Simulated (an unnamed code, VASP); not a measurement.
# Two plane-wave programs on HfO2

```
CELL_PARAMETERS angstrom
-2.55750 -2.55750 0.00000
2.55750 -2.55750 0.00000
-2.98358 0.00000 10.23000
ATOMIC_POSITIONS crystal
Hf 0.45316 0.54684 0.93750
Hf 0.39063 0.60937 0.18750
Hf 0.74481 0.25519 0.43750
Hf 0.09898 0.90102 0.68750
O 0.46354 0.03646 0.06250
O 0.81772 0.68228 0.31250
O 0.17189 0.32811 0.56250
O 0.52607 0.97393 0.81250
O 0.31772 0.18228 0.31250
O 0.67189 0.82811 0.56250
O 0.02607 0.47393 0.81250
O 0.96354 0.53646 0.06250
```

Alike in both runs: task single point; functional r2SCAN; k mesh 6 × 6 × 3; occupations gaussian, width 0.05 eV; no spin polarisation.

|  | VASP | unnamed code |
| --- | --- | --- |
| version | VASP 6.6.1 | unnamed code |
| potentials or method | VASP PAW PBE potentials, release 64 (Hf_pv, O) | scalar-relativistic, plane waves, PAW |
| plane-wave cutoff (eV) | 520 | 500 |
| valence electrons in the cell | 88 | 152 |

```tsv
	VASP	unnamed code	unnamed code less VASP
gap on the k mesh at the Fermi level (eV)	0.83	0.92	+0.084
least direct gap on the mesh (eV)	1.92	1.97	+0.048
pressure (GPa)	-6.8	-3.3	+3.55
traceless stress, the component that is largest in VASP (GPa)	12.24	12.27	+0.035
rms of the force components (eV/Å)	1.541	1.540	-0.0016
```

VASP's potentials were made for PBE, not for r2SCAN. Atom by atom the forces differ by 0.025 eV/Å (rms over components). VASP's potentials hold 88 valence electrons a cell and the unnamed code's 152, so a difference there can come from the potentials and not from the codes.

Neither program's run includes spin-orbit coupling.

Time and hardware:

- unnamed code: 24 s of wall time on 2 threads of an Intel Xeon 6975P-C (Granite Rapids), started by `dft run input.yaml --threads 2 --pin off --max-ram 5120MiB --backend cpu --events-out ev --progress --plain --runs-dir out`.

Each time is that of a single run on a shared host, so it is rough. A run may also have computed things that aren't shown. The unnamed code was a development build.
